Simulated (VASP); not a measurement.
# Ge (Cmcm) in VASP: a series of runs

Ge is run at these levels: PBEsol+D3(BJ); tasks: single point.

Everything below comes from runs of VASP 6.6.1. Logs are shortened: lines on timing, memory, paths and dates and some standing lists are left out, and cuts for length are marked.

## 1. The cell of the first run

The structure is orthorhombic, space group Cmcm (No. 63). Conventional cell: a = 3.206 Å, b = 5.590 Å, c = 4.074 Å, α = 90.00°, β = 90.00°, γ = 90.00°. Within 3.6 Å of Ge (site symmetry m2m) lie 12 Ge at 2.75 to 3.22 Å.

This isn't the form of Ge at room conditions, which is diamond.

## 2. Single point, PBEsol+D3(BJ)

The input, INCAR:

```
ALGO = Normal
EDIFF = 1E-7
ENCUT = 520
GGA = PS
ISIF = 2
ISMEAR = 0
IVDW = 12
LASPH = True
LCHARG = False
LREAL = False
LWAVE = False
NBANDS = 21
NELM = 80
PREC = Accurate
SIGMA = 0.15
```

The input, KPOINTS:

```
k-points
0
Gamma
  20 20 12
```

The input, POSCAR:

```
Ge
1.0
    1.6029564211     -2.7950446528      0.0000000000
    1.6029564211      2.7950446528      0.0000000000
    0.0000000000      0.0000000000      4.0741185482
Ge
2
Direct
    0.6665533700      0.3334466300      0.2500000000
    0.3334466300      0.6665533700      0.7500000000
```

Potentials or basis: VASP PAW PBE potentials, release 64 (Ge_d).

The run is started by

```sh
$ cat potpaw_PBE.64/Ge_d/POTCAR > POTCAR
$ mpirun -np 1 vasp_std > vasp.out
```

OUTCAR:

```text
EDIFF = 1E-7
   ENCUT = 520
   GGA = PS
   ISIF = 2
   ISMEAR = 0
   IVDW = 12
   LASPH = True
   LREAL = False
   NELM = 80
   PREC = Accurate
 IVDW          = 12

 ion  position               nearest neighbor table
   1  0.667  0.333  0.250-   2 2.75   2 2.75   2 2.75   2 2.75   2 2.76   2 2.76
   2  0.333  0.667  0.750-   1 2.75   1 2.75   1 2.75   1 2.75   1 2.76   1 2.76

  LATTYP: Found a base centered orthorhombic cell.
 ALAT       =     3.2059128422
 B/A-ratio  =     1.7436809984
 C/A-ratio  =     1.2708138832

  Lattice vectors:

 A1 = (   1.6029564211,  -2.7950446528,   0.0000000000)
 A2 = (   1.6029564211,   2.7950446528,   0.0000000000)
 A3 = (   0.0000000000,   0.0000000000,   4.0741185482)

Analysis of symmetry for initial positions (statically):
=====================================================================
 Subroutine PRICEL returns:
 Original cell was already a primitive cell.

 Routine SETGRP: Setting up the symmetry group for a
 base centered orthorhombic supercell.

 Subroutine GETGRP returns: Found  8 space group operations
 (whereof  4 operations were pure point group operations)
 out of a pool of  8 trial point group operations.

The static configuration has the point symmetry C_2h.
 The point group associated with its full space group is D_2h.

Analysis of symmetry for dynamics (positions and initial velocities):
=====================================================================
 Subroutine PRICEL returns:
 Original cell was already a primitive cell.

 Routine SETGRP: Setting up the symmetry group for a
 base centered orthorhombic supercell.

 Subroutine GETGRP returns: Found  8 space group operations
 (whereof  4 operations were pure point group operations)
 out of a pool of  8 trial point group operations.

The dynamic configuration has the point symmetry C_2h.
 The point group associated with its full space group is D_2h.

 Subroutine INISYM returns: Found  8 space group operations
 (whereof  4 operations are pure point group operations),
 and found     1 'primitive' translations

----------------------------------------------------------------------------------------

                                     Primitive cell

  volume of cell :      36.5068

  direct lattice vectors                    reciprocal lattice vectors
     1.602956421 -2.795044653  0.000000000     0.311923639 -0.178888019  0.000000000
     1.602956421  2.795044653  0.000000000     0.311923639  0.178888019  0.000000000
     0.000000000  0.000000000  4.074118548     0.000000000  0.000000000  0.245451866

  length of vectors
     3.222071368  3.222071368  4.074118548     0.359579309  0.359579309  0.245451866

  position of ions in fractional coordinates (direct lattice)
     0.666553370  0.333446630  0.250000000
     0.333446630  0.666553370  0.750000000

  ion indices of the primitive-cell ions
   primitive index   ion index
                 1           1
                 2           2

----------------------------------------------------------------------------------------

 KPOINTS: k-points

Automatic generation of k-mesh.
 Grid dimensions read from file:
 generate k-points for:   20   20   12

 Generating k-lattice:

  Cartesian coordinates                     Fractional coordinates (reciprocal lattice)
     0.015596182 -0.008944401  0.000000000     0.050000000  0.000000000  0.000000000
     0.015596182  0.008944401  0.000000000     0.000000000  0.050000000  0.000000000
     0.000000000  0.000000000  0.020454322     0.000000000  0.000000000  0.083333333

  Length of vectors
     0.017978965  0.017978965  0.020454322

  Shift w.r.t. Gamma in fractional coordinates (k-lattice)
     0.000000000  0.000000000  0.000000000

 Subroutine IBZKPT returns following result:
 ===========================================

 Found    777 irreducible k-points:

 Following reciprocal coordinates:
            Coordinates               Weight
  0.000000  0.000000  0.000000      1.000000
  0.050000  0.000000  0.000000      4.000000
  0.100000  0.000000  0.000000      4.000000
  0.150000 -0.000000  0.000000      4.000000
  0.200000  0.000000  0.000000      4.000000
  0.250000  0.000000  0.000000      4.000000
[... 16 lines left out ...]
 -0.400000  0.050000  0.000000      4.000000
 -0.350000  0.050000  0.000000      4.000000
 [... further k-points ...]
   k-points           NKPTS =    777   k-points in BZ     NKDIM =    777   number of bands    NBANDS=     21
   number of dos      NEDOS =    301   number of ions     NIONS =      2
   total plane-waves  NPLWV =  17280
   dimension x,y,z NGX =    24 NGY =   24 NGZ =   30
   dimension x,y,z NGXF=    48 NGYF=   48 NGZF=   60
   ions per type =               2
   NGX,Y,Z   is equivalent  to a cutoff of  12.38, 12.38, 12.24 a.u.
   NGXF,Y,Z  is equivalent  to a cutoff of  24.77, 24.77, 24.48 a.u.
 SYSTEM =  unknown system
   PREC   = accura    normal or accurate (medium, high low for compatibility)
   ISTART =      0    job   : 0-new  1-cont  2-samecut
   ICHARG =      2    charge: 1-file 2-atom 10-const
   ISPIN  =      1    spin polarized calculation?
   LNONCOLLINEAR =      F non collinear calculations
   LSORBIT =      F    spin-orbit coupling
   LASPH  =      T    aspherical Exc in radial PAW
   ENCUT  =  520.0 eV  38.22 Ry    6.18 a.u.   5.99  5.99  7.58*2*pi/ulx,y,z
   NELM   =     80;   NELMIN=  2; NELMDL= -5     # of ELM steps
   EDIFF  = 0.1E-06   stopping-criterion for ELM
   LREAL  =      F    real-space projection
   EDIFFG = 0.1E-05   stopping-criterion for IOM
   NSW    =      0    number of steps for IOM
   IBRION =     -1    ionic relax: 0-MD 1-quasi-New 2-CG
   NFREE  =      0    steps in history (QN), initial steepest desc. (CG)
   ISIF   =      2    stress and relaxation
   ISYM   =      2    0-nonsym 1-usesym 2-fastsym
   POTIM  = 0.5000    time-step for ionic-motion
   TEBEG  =    0.0;   TEEND  =   0.0 temperature during run
   PSTRESS=    0.0 pullay stress
   NELECT =      28.0000    total number of electrons
   NUPDOWN=      -1.0000    fix difference up-down
   EMIN   =  10.00;   EMAX   =-10.00  energy-range for DOS
   EFERMI =   0.00;   METHOD = LEGACY
   ISMEAR =     0;   SIGMA  =   0.15  broadening in eV -4-tet -1-fermi 0-gaus
   EFERMI_NEDOS =   21; number of points for ismear=-14 and -15
   IALGO  =     38    algorithm
   IMIX   =      4    mixing-type and parameters
     AMIX     =   0.40;   BMIX     =  1.00
     AMIX_MAG =   1.60;   BMIX_MAG =  1.00
  volume/ion in A,a.u.               =      18.25       123.18
  Fermi-wavevector in a.u.,A,eV,Ry     =   1.498544  2.831837 30.553703  2.245634
  Thomas-Fermi vector in A             =   2.610289
   LORBIT       =      0    0 simple, 1 ext, 2 COOP (PROOUT), +10 PAW based schemes
   GGA     = PS    functional components
   LHFCALC =     F    Hartree Fock is set to
   AEXX    =    0.0000 exact exchange contribution
   IVDW    =    12    specifies the selected vdW correction
   LEPSILON=     F    determine dielectric tensor
   LRPA    =     F    only Hartree local field effects (RPA)
 non-spin polarized calculation
 Gauss-broadening in eV      SIGMA  =   0.15
  energy-cutoff  :      520.00
  volume of cell :       36.51
 maximum number of plane-waves:      1004
   NGX = 11   NGY = 11   NGZ = 15

 number of electron      28.0000004 magnetization

 Free energy of the ion-electron system (eV)
  ---------------------------------------------------
  ext. energy  EPLUGINS =         0.00000000
  ---------------------------------------------------
  free energy    TOTEN  =        -9.21169372 eV

  energy without entropy =       -9.20095119  energy(sigma->0) =       -9.20632245

 E-fermi :   7.0462     XC(G=0): -11.5743

 val. band max:        7.0445545976   @ k =  -0.2000   0.1500   0.0833
 cond. band min:       7.0479808852   @ k =   0.5000   0.4500   0.1667
 fundamental gap:      0.0034262876
 Fermi energy:         7.0461924724

 k-point     1 :       0.0000    0.0000    0.0000
  band No.  band energies     occupation
      1     -17.7162      2.00000
      2     -17.7159      2.00000
      3     -17.7096      2.00000
      4     -17.6828      2.00000
      5     -17.6803      2.00000
      6     -17.6685      2.00000
[... 13 lines left out ...]
     20      18.2023      0.00000
     21      20.3477      0.00000

 k-point     2 :       0.0500    0.0000    0.0000
  band No.  band energies     occupation
      1     -17.7170      2.00000
      2     -17.7162      2.00000
      3     -17.7102      2.00000
      4     -17.6833      2.00000
      5     -17.6808      2.00000
      6     -17.6669      2.00000
[... 13 lines left out ...]
     20      17.8477      0.00000
     21      20.2109      0.00000

 k-point     3 :       0.1000    0.0000    0.0000
  band No.  band energies     occupation
      1     -17.7201      2.00000
      2     -17.7166      2.00000
      3     -17.7126      2.00000
      4     -17.6860      2.00000
      5     -17.6789      2.00000
      6     -17.6625      2.00000
[... 13 lines left out ...]
     20      17.8634      0.00000
     21      20.0384      0.00000

 k-point     4 :       0.1500   -0.0000    0.0000
  band No.  band energies     occupation
      1     -17.7246      2.00000
      2     -17.7173      2.00000
      3     -17.7172      2.00000
      4     -17.6877      2.00000
      5     -17.6751      2.00000
      6     -17.6558      2.00000
[... 13 lines left out ...]
     20      17.8524      0.00000
     21      19.9982      0.00000

 k-point     5 :       0.2000    0.0000    0.0000
  band No.  band energies     occupation
      1     -17.7301      2.00000
      2     -17.7243      2.00000
      3     -17.7182      2.00000
      4     -17.6879      2.00000
      5     -17.6700      2.00000
      6     -17.6476      2.00000
[... 13 lines left out ...]
     20      18.9111      0.00000
     21      20.2580      0.00000
[... 382 lines left out ...]
     20      17.2490      0.00000
     21      20.0367      0.00000

 k-point    22 :      -0.4500    0.0500    0.0000
  band No.  band energies     occupation
      1     -17.7547      2.00000
      2     -17.7521      2.00000
      3     -17.7204      2.00000
      4     -17.6841      2.00000
      5     -17.6489      2.00000
      6     -17.6140      2.00000
[... 13 lines left out ...]
     20      17.3523      0.00000
     21      20.1365      0.00000

 k-point    23 :      -0.4000    0.0500    0.0000
  band No.  band energies     occupation
      1     -17.7513      2.00000
      2     -17.7478      2.00000
      3     -17.7197      2.00000
      4     -17.6856      2.00000
      5     -17.6515      2.00000
      6     -17.6191      2.00000
[... 13 lines left out ...]
     20      17.5681      0.00000
     21      20.3269      0.00000

 k-point    24 :      -0.3500    0.0500    0.0000
  band No.  band energies     occupation
      1     -17.7466      2.00000
      2     -17.7418      2.00000
      3     -17.7188      2.00000
      4     -17.6878      2.00000
      5     -17.6549      2.00000
      6     -17.6261      2.00000
[... 13 lines left out ...]
     20      17.8995      0.00000
     21      20.6103      0.00000

 [... further k-points ...]

------------------------ aborting loop because EDIFF is reached ----------------------------------------

 Edisp (eV)   -0.67724

 E8    (eV) :    -0.4523

  FORCE on cell =-STRESS in cart. coord.  units (eV):
  Direction    XX          YY          ZZ          XY          YZ          ZX
  --------------------------------------------------------------------------------------
  -------------------------------------------------------------------------------------
  Total      -0.13139    -0.08731    -0.22905     0.00000     0.00000     0.00000
  in kB      -5.76614    -3.83175   -10.05242     0.00000     0.00000     0.00000
  external pressure =       -6.55 kB  Pullay stress =        0.00 kB

 VOLUME and BASIS-vectors are now :
 -----------------------------------------------------------------------------
  energy-cutoff  :      520.00
  volume of cell :       36.51
      direct lattice vectors                 reciprocal lattice vectors
     1.602956421 -2.795044653  0.000000000     0.311923639 -0.178888019  0.000000000
     1.602956421  2.795044653  0.000000000     0.311923639  0.178888019  0.000000000
     0.000000000  0.000000000  4.074118548     0.000000000  0.000000000  0.245451866

 POSITION                                       TOTAL-FORCE (eV/Angst)
 -----------------------------------------------------------------------------------
      1.60296     -0.93105      1.01853         0.000000      0.015111     -0.000000
      1.60296      0.93105      3.05559         0.000000     -0.015111      0.000000
 -----------------------------------------------------------------------------------
    total drift:                               -0.000000     -0.000000      0.000000

  FREE ENERGIE OF THE ION-ELECTRON SYSTEM (eV)
  ---------------------------------------------------
  free  energy   TOTEN  =        -9.8889359633 eV

  energy  without entropy=       -9.8781934321  energy(sigma->0) =       -9.88356470
```

Run time: 5.9 min. Hardware: 1 thread of Intel Xeon Platinum 8259CL at 2.50GHz (Skylake/Cascade Lake), shared host; peak memory 0.53 GiB.

What came out:

| Property | Result |
| --- | --- |
| Free energy | -9.8889 eV |
| Pressure | -0.7 GPa |
| Largest force | 0.015 eV/Å |
| Band gap on the k mesh | zero (bands 14 and 15 overlap by 8.52 eV) |
| Dispersion energy per atom | -0.339 eV |

Forces in eV/Å, atoms in the order of the input:
```
Ge   0.000  0.015  0.000
Ge   0.000 -0.015  0.000
```

Caveat: the PAW data sets were made with another functional, which shifts forces and pressure a little.

## 3. Single point, PBEsol+D3(BJ)

The input, INCAR:

```
PREC = Accurate
ENCUT = 520
EDIFF = 1E-6
ISMEAR = 0
SIGMA = 0.15
LREAL = F
LASPH = T
NELM = 80
ALGO = Normal
ISIF = 2
LWAVE = F
LCHARG = T
GGA = PS
IVDW = 12
LELF = T
LVHAR = T
NBANDS = 21
```

The input, KPOINTS:

```
Automatic mesh
0
Gamma
  20 20 12
```

The input, POSCAR:

```
Ge
1.0
    1.3634438598     -2.3774111507      0.0000000000
    1.3634438598      2.3774111507      0.0000000000
    0.0000000000      0.0000000000      5.6312210043
Ge
2
Direct
    0.6665533700      0.3334466300      0.2500000000
    0.3334466300      0.6665533700      0.7500000000
```

Potentials or basis: VASP PAW PBE potentials, release 64 (Ge_d).

The run is started by

```sh
$ cat potpaw_PBE.64/Ge_d/POTCAR > POTCAR
$ mpirun -np 1 vasp_std > vasp.out
```

OUTCAR:

```text
PREC = Accurate
   ENCUT = 520
   EDIFF = 1E-6
   ISMEAR = 0
   LREAL = F
   LASPH = T
   NELM = 80
   ISIF = 2
   GGA = PS
   IVDW = 12
 IVDW          = 12

 ion  position               nearest neighbor table
   1  0.667  0.333  0.250-
   2  0.333  0.667  0.750-

  LATTYP: Found a base centered orthorhombic cell.
 ALAT       =     2.7268877196
 B/A-ratio  =     1.7436809984
 C/A-ratio  =     2.0650725601

  Lattice vectors:

 A1 = (   1.3634438598,  -2.3774111507,   0.0000000000)
 A2 = (   1.3634438598,   2.3774111507,   0.0000000000)
 A3 = (   0.0000000000,   0.0000000000,   5.6312210043)

Analysis of symmetry for initial positions (statically):
=====================================================================
 Subroutine PRICEL returns:
 Original cell was already a primitive cell.

 Routine SETGRP: Setting up the symmetry group for a
 base centered orthorhombic supercell.

 Subroutine GETGRP returns: Found  8 space group operations
[... 161 lines left out ...]
  ext. energy  EPLUGINS =         0.00000000
  ---------------------------------------------------
  free energy    TOTEN  =        -9.11097859 eV

  energy without entropy =       -9.09846120  energy(sigma->0) =       -9.10471989

 E-fermi :   7.0160     XC(G=0): -11.5636

 val. band max:        7.0159471300   @ k =  -0.4500   0.2000   0.0000
 cond. band min:       7.0166213456   @ k =  -0.4500   0.2500   0.3333
 fundamental gap:      0.0006742156
 Fermi energy:         7.0159524710

 k-point     1 :       0.0000    0.0000    0.0000
  band No.  band energies     occupation
      1     -17.7624      2.00000
      2     -17.7437      2.00000
      3     -17.7192      2.00000
      4     -17.7165      2.00000
      5     -17.7118      2.00000
      6     -17.7091      2.00000
[... 565 lines left out ...]
     20      17.5629      0.00000
     21      18.4296      0.00000

 [... further k-points ...]

------------------------ aborting loop because EDIFF is reached ----------------------------------------

 Edisp (eV)   -0.67702

 E8    (eV) :    -0.4521

  FORCE on cell =-STRESS in cart. coord.  units (eV):
  Direction    XX          YY          ZZ          XY          YZ          ZX
  --------------------------------------------------------------------------------------
  -------------------------------------------------------------------------------------
  Total       1.35675     1.36956    -1.96680     0.00000    -0.00000     0.00000
  in kB      59.54383    60.10614   -86.31725     0.00000    -0.00000     0.00000
  external pressure =       11.11 kB  Pullay stress =        0.00 kB

 VOLUME and BASIS-vectors are now :
 -----------------------------------------------------------------------------
  energy-cutoff  :      520.00
  volume of cell :       36.51
      direct lattice vectors                 reciprocal lattice vectors
     1.363443860 -2.377411151  0.000000000     0.366718436 -0.210312802  0.000000000
     1.363443860  2.377411151  0.000000000     0.366718436  0.210312802  0.000000000
     0.000000000  0.000000000  5.631221004     0.000000000  0.000000000  0.177581381

 POSITION                                       TOTAL-FORCE (eV/Angst)
 -----------------------------------------------------------------------------------
      1.36344     -0.79193      1.40781         0.000000     -0.002715     -0.000000
      1.36344      0.79193      4.22342         0.000000      0.002715      0.000000
 -----------------------------------------------------------------------------------
    total drift:                                0.000000      0.000000      0.000000

  FREE ENERGIE OF THE ION-ELECTRON SYSTEM (eV)
  ---------------------------------------------------
  free  energy   TOTEN  =        -9.7880033922 eV

  energy  without entropy=       -9.7754860025  energy(sigma->0) =       -9.78174470
```

stdout:

```text
POSCAR found type information on POSCAR Ge
 POSCAR found :  1 types and       2 ions
 scaLAPACK will be used
 -----------------------------------------------------------------------------
|                                                                             |
|                                                                             |
|     You enforced a specific xc type in the INCAR file but a different       |
|     I HOPE YOU KNOW WHAT YOU ARE DOING!                                     |
|                                                                             |
 -----------------------------------------------------------------------------

 LDA part: xc-table for (Slater+PW92), standard interpolation
 POSCAR, INCAR and KPOINTS ok, starting setup
 FFT: planning ... GRIDC
 FFT: planning ... GRID_SOFT
 FFT: planning ... GRID
 WAVECAR not read
 entering main loop
```

It took 8.4 min on 1 thread of Intel Xeon Platinum 8259CL at 2.50GHz (Skylake/Cascade Lake), shared host; peak memory 0.53 GiB.

What came out:

* Free energy: -9.7880 eV
* Pressure: 1.1 GPa
* Band gap on the k mesh: zero (bands 14 and 15 overlap by 7.34 eV)
* Dispersion energy per atom: -0.339 eV

Forces in eV/Å, atoms in the order of the input:
```
Ge   0.000 -0.003  0.000
Ge   0.000  0.003  0.000
```

Stress tensor (GPa, compression positive):
```
 5.95  0.00  0.00
 0.00  6.01  0.00
 0.00  0.00 -8.63
```

Caveat: the stress differs along the axes, from -9 to 6 GPa; the PAW data sets were made with another functional, which shifts forces and pressure a little.
